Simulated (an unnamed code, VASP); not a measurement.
**One calculation of I, two programs**

```
I
1.0
     2.35206    1.35796    2.00549
    -2.35206    1.35796    2.00549
     0.00000   -2.71593    2.00549
I
1
Direct
  0.50000 0.50000 0.50000
```

Alike in both runs: task relaxation of cell and atoms; functional PBEsol; k mesh 18 × 18 × 18; occupations gaussian, width 0.1 eV; no spin polarisation.

```csv
,VASP,unnamed code
version,VASP 6.6.1,unnamed code
potentials or method,"VASP PAW PBE potentials, release 64 (I)","scalar-relativistic, plane waves, PAW"
plane-wave cutoff (eV),600,420
valence electrons in the cell,7,17
```

VASP gave:

| Quantity | Value |
| --- | --- |
| gap on the k mesh at the Fermi level, each at its own relaxed structure (eV) | none |
| relaxed volume (Å³/atom) | 38.52 |
| relaxed length of the cell vector where the two differ most in proportion (Å) | 3.377 |

Task: Estimate the unnamed code's values.

Result: gap on the k mesh at the Fermi level, each at its own relaxed structure (eV): none; relaxed volume (Å³/atom): 38.48; relaxed length of the cell vector where the two differ most in proportion (Å): 3.376.

VASP's potentials were made for PBE, not for PBEsol. A gap of «none» marks a metal or a gap that the smearing closes. VASP's potentials hold 7 valence electrons a cell and the unnamed code's 17, so a difference there can come from the potentials and not from the codes.

Neither program's run includes spin-orbit coupling.
